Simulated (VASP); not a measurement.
SiB6: relaxation of cell and atoms with PBE

Crystal: SiB6.

```
Si B
1.0
     4.24816    0.00000    0.00000
    -2.12408    3.67902    0.00000
     0.00000    0.00000    4.29097
Si B
1 6
Direct
  0.00000 0.00000 0.50000
  0.45875 0.00000 0.00000
  0.00000 0.45875 0.00000
  0.54125 0.54125 0.00000
  0.33333 0.66667 0.50000
  0.66667 0.33333 0.50000
  0.00000 0.00000 0.00000
```

The cell was generated, and may not be a known phase.

```yaml
Program: VASP 6.6.1
Task: relaxation of cell and atoms
Functional: PBE
Potentials_or_basis: VASP PAW PBE potentials, release 64 (Si, B)
Cutoff: 500 eV
k_mesh: 4 × 4 × 4
Occupations: gaussian, width 0.2 eV
Spin: no spin polarisation
Dipole_correction: no
Further_INCAR_settings: ALGO = Normal; EDIFF = 1e-07; IBRION = 2; EDIFFG = -0.08; NSW = 36; ISIF = 3
```

- Relaxed volume: 9.62 Å³/atom
- Relaxed cell: a = 3.464 Å, b = 3.464 Å, c = 6.480 Å, α = 90.00°, β = 90.00°, γ = 120.00°
- Space group after relaxing (to 0.1 Å): P6/mmm (No. 191)
- Energy gained by relaxing: 590.6 meV/atom
- Ionic steps: 22
- Pressure after relaxing: -0.1 GPa
- Largest force after relaxing: 0.033 eV/Å
- Band gap on the k mesh: zero (bands 11 and 12 overlap by 3.12 eV)

Forces in eV/Å, atoms in the order of the input:
```
Si   0.000  0.000  0.000
B   -0.033  0.000  0.000
B    0.017 -0.029  0.000
B    0.017  0.029  0.000
B    0.000  0.000  0.000
B    0.000  0.000  0.000
B    0.000  0.000  0.000
```

Stress tensor (GPa, compression positive):
```
 0.12  0.00  0.00
 0.00  0.12  0.00
 0.00  0.00 -0.58
```

The path:
```csv
step,energy change (eV),largest force (eV/Å),pressure (GPa),volume (Å³)
1,0.0000,0.3668,-30.08,67.06
2,-2.1181,0.6210,5.94,50.97
3,-2.1314,0.5212,1.79,51.89
4,-2.1975,0.4294,1.17,52.12
5,-2.2293,0.4051,0.40,52.24
6,-2.3498,0.3674,-0.01,52.44
7,-2.6103,0.3075,0.16,52.77
8,-2.9680,0.7427,6.17,53.13
9,0.1744,9.0409,57.39,52.75
10,-3.0303,0.8918,8.52,53.16
11,-3.0986,1.0691,7.68,53.97
12,-3.2874,1.7128,5.97,56.33
13,-3.4464,3.0787,9.69,60.81
14,-3.5389,2.9833,8.91,61.86
15,-3.7153,2.7242,6.71,64.99
16,-3.6985,2.1637,4.40,71.18
17,-3.7595,2.4865,5.35,67.78
18,-3.8887,2.0087,3.02,67.98
19,-4.0875,0.7424,-3.03,68.57
20,-4.0971,0.4637,-4.35,68.71
21,-4.1200,0.2989,-2.71,68.16
22,-4.1339,0.0333,-0.12,67.33
```

Final structure:
```
Si B
1.0
     3.46384    0.00000    0.00000
    -1.73192    2.99977    0.00000
     0.00000    0.00000    6.48000
Si B
1 6
Direct
  0.00000 0.00000 0.50000
  0.50037 0.00000 0.00000
  0.00000 0.50037 0.00000
  0.49963 0.49963 0.00000
  0.33333 0.66667 0.50000
  0.66667 0.33333 0.50000
  0.00000 0.00000 0.00000
```

Levels at points of the mesh, in eV from the Fermi level:
```csv
k point,band 7,band 8,band 9,band 10,band 11,band 12,band 13,band 14,band 15
"(0.00, 0.00, 0.00)",-3.57,-3.46,-3.46,-1.80,-1.80,1.55,1.79,1.79,3.34
"(0.50, 0.00, 0.00)",-6.39,-3.85,-3.81,-1.57,-0.09,0.49,3.29,3.98,4.19
"(0.00, 0.00, 0.50)",-5.29,-3.46,-3.46,-1.82,-1.82,1.66,1.75,1.75,3.75
"(0.50, 0.00, 0.50)",-6.42,-2.88,-2.74,-1.72,-1.62,-1.28,3.99,4.02,4.41
```

Wall time 2.6 min on 1 thread of Intel Xeon 8481C (shared host), peak memory 0.17 GiB.

Caveat: the k points lie up to 0.52 Å⁻¹ apart in the final cell, too coarse for converged energies and pressures of a metal; a cell axis changed by over 15 % at a fixed basis, so the end point is rough; the relaxation stopped at a loose force limit of 0.08 eV/Å, so its end isn't a converged minimum.
